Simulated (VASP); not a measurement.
Crystal: LaH3.

```
La H
1.0
     3.94068    0.00000    0.00000
     1.97034    3.41273    0.00000
     1.97034    1.13758    3.21755
La H
1 3
Direct
  0.00000 0.00000 0.00000
  0.50000 0.50000 0.50000
  0.75000 0.75000 0.75000
  0.25000 0.25000 0.25000
```

- Program: VASP 6.6.1
- Task: relaxation of cell and atoms
- Functional: PBEsol
- Potentials or basis: VASP PAW PBE potentials, release 64 (La, H)
- Cutoff: 500 eV
- k mesh: 7 × 7 × 7
- Occupations: fermi-dirac, width 0.05 eV
- Spin: no spin polarisation

At the start: pressure -3.3 GPa; volume 10.82 Å³/atom.

Question: How do energy, volume and symmetry change on relaxing?

Answer: Over 3 steps the energy falls by 4.6 meV/atom and the volume is 10.38 Å³/atom (-4.0 %); space group Fm-3m (No. 225, to 0.1 Å) before and after.

Step by step:
```
step  energy change (eV)  largest force (eV/Å)  pressure (GPa)  volume (Å³)
   1              0.0000                0.0000           -3.29        43.27
   2             -0.0176                0.0000           -0.74        41.89
   3             -0.0185                0.0000           -0.02        41.54
```

Final structure:
```
CELL_PARAMETERS angstrom
3.88734 0.00000 0.00000
1.94367 3.36654 0.00000
1.94367 1.12218 3.17400
ATOMIC_POSITIONS crystal
La 0.00000 0.00000 0.00000
H 0.50000 0.50000 0.50000
H 0.75000 0.75000 0.75000
H 0.25000 0.25000 0.25000
```

Caveat: the PAW data sets were made with another functional, which shifts forces and pressure a little.

The PBEsol cell relaxation behind this (4 atoms in its input) took 48 s of wall time on one MPI rank of Intel Xeon 8481C. Command: `mpirun -np 1 vasp_std > vasp.out`. The host was shared with other jobs, which can slow a run.
